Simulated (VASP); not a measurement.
# GdN (Pm-3m) in VASP: a series of runs, part 2 of 2

VASP 6.6.1.

### 3 Single point, r2SCAN, collinear spin, ferromagnetic start

POSCAR

```
GdN
1.0
    3.0188911066      0.0000000000      0.0000000000
    0.0000000000      3.0188911066      0.0000000000
    0.0000000000      0.0000000000      3.0188911066
Gd N
1 1
Direct
    0.0000000000      0.0000000000      0.0000000000
    0.5000000000      0.5000000000      0.5000000000
```

INCAR.step1

```
SYSTEM = GdN
PREC = Accurate
ENCUT = 800
ISMEAR = 1
SIGMA = 0.001
LREAL = .FALSE.
LASPH = .TRUE.
NELM = 200
ISPIN = 2
MAGMOM = 7 0
LMAXMIX = 6
NBANDS = 22
GGA = PE
ALGO = Normal
EDIFF = 1E-5
LWAVE = .TRUE.
LCHARG = .FALSE.
GGA_COMPAT = .FALSE.
```

INCAR.step2

```
SYSTEM = GdN
PREC = Accurate
ENCUT = 800
EDIFF = 1E-6
ISMEAR = 1
SIGMA = 0.001
LREAL = .FALSE.
LASPH = .TRUE.
NELM = 200
ALGO = Normal
ISIF = 2
LWAVE = .FALSE.
LCHARG = .TRUE.
ISPIN = 2
MAGMOM = 7 0
LORBIT = 11
LMAXMIX = 6
METAGGA = R2SCAN
LMIXTAU = .TRUE.
LELF = .TRUE.
LVHAR = .TRUE.
NBANDS = 22
ISTART = 1
GGA_COMPAT = .FALSE.
```

KPOINTS

```
Automatic mesh
0
G
  12 12 12
  0 0 0
```

Potentials or basis: VASP PAW PBE potentials, release 64 (Gd, N).

On the command line:

```sh
cat potpaw_PBE.64/Gd/POTCAR potpaw_PBE.64/N/POTCAR > POTCAR
cp INCAR.step1 INCAR
mpirun -np 1 vasp_std > vasp.out
cp INCAR.step2 INCAR
mpirun -np 1 vasp_std > vasp.out
```

OUTCAR:

```text
SYSTEM = GdN
   PREC = Accurate
   ENCUT = 800
   EDIFF = 1E-6
   ISMEAR = 1
   LREAL = .FALSE.
   LASPH = .TRUE.
   NELM = 200
   ISIF = 2
   ISPIN = 2
   LORBIT = 11
   METAGGA = R2SCAN
   ISTART = 1

 ion  position               nearest neighbor table
   1  0.000  0.000  0.000-   2 2.61   2 2.61   2 2.61   2 2.61   2 2.61   2 2.61   2 2.61   2 2.61

   2  0.500  0.500  0.500-   1 2.61   1 2.61   1 2.61   1 2.61   1 2.61   1 2.61   1 2.61   1 2.61

  LATTYP: Found a simple cubic cell.
 ALAT       =     3.0188911066
[... 1420 lines left out ...]

 VOLUME and BASIS-vectors are now :
 -----------------------------------------------------------------------------
  energy-cutoff  :      800.00
  volume of cell :       27.51
      direct lattice vectors                 reciprocal lattice vectors
     3.018891107  0.000000000  0.000000000     0.331247456  0.000000000  0.000000000
     0.000000000  3.018891107  0.000000000     0.000000000  0.331247456  0.000000000
     0.000000000  0.000000000  3.018891107     0.000000000  0.000000000  0.331247456

 POSITION                                       TOTAL-FORCE (eV/Angst)
 -----------------------------------------------------------------------------------
      0.00000      0.00000      0.00000         0.000000      0.000000      0.000000
      1.50945      1.50945      1.50945         0.000000      0.000000      0.000000
 -----------------------------------------------------------------------------------
    total drift:                                0.000000      0.000000      0.000000

  FREE ENERGIE OF THE ION-ELECTRON SYSTEM (eV)
  ---------------------------------------------------
  free  energy   TOTEN  =       -52.1601212431 eV

  energy  without entropy=      -52.1601188282  energy(sigma->0) =      -52.16012044

 total charge

# of ion       s       p       d       f       tot
--------------------------------------------------
    1        2.043   5.666   0.551   7.029  15.289
    2        1.245   2.389   0.000   0.000   3.634
--------------------------------------------------
tot          3.289   8.055   0.551   7.029  18.923

 magnetization (x)

# of ion       s       p       d       f       tot
--------------------------------------------------
    1       -0.006  -0.125   0.110   6.811   6.790
    2       -0.004  -0.087   0.000   0.000  -0.090
--------------------------------------------------
tot         -0.010  -0.212   0.110   6.811   6.699
```

It took 21 min on 1 thread of Oxide Virtual Turin-like, shared host; peak memory 0.28 GiB.

What came out:

| Item | Value |
| --- | --- |
| Free energy | -52.1601 eV |
| Pressure | 0.4 GPa |
| Band gap on the k mesh | zero (filled and empty bands overlap) |
| Net moment | 7.00 μB per cell |
| Site moments | Gd +6.79; N -0.09 μB |
| Valence electrons inside the program's atomic spheres | Gd 15.29; N 3.63 |

Caveat: the PAW data sets were made with another functional, which shifts forces and pressure a little; spin-orbit coupling is left out, which moves the levels of the heavy elements; a cell with one magnetic atom can't hold antiferromagnetic order, which such compounds often take; semilocal functionals describe open f shells poorly, which spoils levels, moments and volumes. The state reached can hang on the start; a lower one may exist.

### 4 Single point, r2SCAN, collinear spin, ferromagnetic start

This run uses another cell than the first one, of 13.99 Å³/atom.

POSCAR

```
GdN
1.0
    3.0357813549      0.0000000000      0.0000000000
    0.0000000000      3.0357813549      0.0000000000
    0.0000000000      0.0000000000      3.0357813549
Gd N
1 1
Direct
    0.0000000000      0.0000000000      0.0000000000
    0.5000000000      0.5000000000      0.5000000000
```

INCAR.step1

```
SYSTEM = GdN
ALGO = Normal
EDIFF = 1E-5
ENCUT = 800
GGA = PE
GGA_COMPAT = .FALSE.
ISMEAR = 0
ISPIN = 2
LASPH = .TRUE.
LCHARG = .FALSE.
LMAXMIX = 6
LREAL = .FALSE.
LWAVE = .TRUE.
MAGMOM = 7 0
NBANDS = 22
NELM = 200
PREC = Accurate
SIGMA = 0.05
```

INCAR.step2

```
SYSTEM = GdN
ALGO = Normal
EDIFF = 1E-6
ENCUT = 800
GGA_COMPAT = .FALSE.
ISIF = 2
ISMEAR = 0
ISPIN = 2
ISTART = 1
LASPH = .TRUE.
LCHARG = .FALSE.
LMAXMIX = 6
LMIXTAU = .TRUE.
LORBIT = 11
LREAL = .FALSE.
LWAVE = .FALSE.
MAGMOM = 7 0
METAGGA = R2SCAN
NBANDS = 22
NELM = 200
PREC = Accurate
SIGMA = 0.05
```

KPOINTS

```
k-points
0
G
  12 12 12
  0 0 0
```

On the command line:

```sh
cat potpaw_PBE.64/Gd/POTCAR potpaw_PBE.64/N/POTCAR > POTCAR
cp INCAR.step1 INCAR
mpirun -np 1 vasp_std > vasp.out
cp INCAR.step2 INCAR
mpirun -np 1 vasp_std > vasp.out
```

Run time: 19 min. Hardware: 1 thread of Oxide Virtual Turin-like, shared host; peak memory 0.29 GiB.

It converged, with:

| Property | Result |
| --- | --- |
| Free energy | -52.1577 eV |
| Pressure | -2.3 GPa |
| Band gap on the k mesh | zero (filled and empty bands overlap) |
| Net moment | 7.00 μB per cell |
| Site moments | Gd +6.79; N -0.09 μB |
| Valence electrons inside the program's atomic spheres | Gd 15.27; N 3.62 |

Levels at points of the mesh, in eV from the Fermi level:
Spin up:
| k point | band 12 | band 13 | band 14 | band 15 | band 16 | band 17 | band 18 | band 19 |
| --- | --- | --- | --- | --- | --- | --- | --- | --- |
| (0.00, 0.00, 0.00) | -4.61 | -0.97 | -0.97 | 0.25 | 0.25 | 0.25 | 4.79 | 7.28 |
| (0.50, 0.00, 0.00) | -4.60 | -4.60 | -1.41 | -1.41 | 0.11 | 6.34 | 7.71 | 7.71 |
| (0.50, 0.50, 0.00) | -4.58 | -1.86 | -1.86 | 0.54 | 0.60 | 3.03 | 4.19 | 4.19 |
| (0.50, 0.50, 0.50) | -4.65 | -4.65 | -4.65 | -4.52 | 8.18 | 8.18 | 8.18 | 10.19 |
Spin down:
```
           k point  band 5  band 6  band 7  band 8  band 9  band 10  band 11  band 12
(0.00, 0.00, 0.00)  -14.41   -0.37   -0.37   -0.37    0.13     0.13     2.27     2.27
(0.50, 0.00, 0.00)  -12.48   -4.67   -1.34   -1.34    1.36     1.89     2.07     2.31
(0.50, 0.50, 0.00)  -13.60   -2.04   -2.04   -0.45    1.84     2.20     2.20     2.56
(0.50, 0.50, 0.50)  -12.62   -4.83   -4.83   -4.83    2.25     2.25     2.25     2.55
```

Caveat: the PAW data sets were made with another functional, which shifts forces and pressure a little; spin-orbit coupling is left out, which moves the levels of the heavy elements; a cell with one magnetic atom can't hold antiferromagnetic order, which such compounds often take; semilocal functionals describe open f shells poorly, which spoils levels, moments and volumes. The state reached can hang on the start; a lower one may exist.

### 5 Summary

| cell | smearing | gap on the mesh (eV) | pressure (GPa) | moment (μB) |
| --- | --- | --- | --- | --- |
| a = 3.019 Å, 2 atoms | gaussian 0.05 eV | none | 0.3 | 7.00 |
| a = 3.019 Å, 2 atoms | methfessel-paxton 0.001 eV | none | 0.4 | 7.00 |
| a = 3.036 Å, 2 atoms | gaussian 0.05 eV | none | -2.3 | 7.00 |

Alike in all rows: task single point; level r2SCAN; potentials or basis VASP PAW PBE potentials, release 64 (Gd, N); spin collinear, ferromagnetic start; k mesh 12 × 12 × 12; cutoff (eV) 800.

Caveats: the PAW data sets were made with another functional, which shifts forces and pressure a little; spin-orbit coupling is left out, which moves the levels of the heavy elements; a cell with one magnetic atom can't hold antiferromagnetic order, which such compounds often take; semilocal functionals describe open f shells poorly, which spoils levels, moments and volumes.

Absolute energies hang on the potentials; compare differences alone.
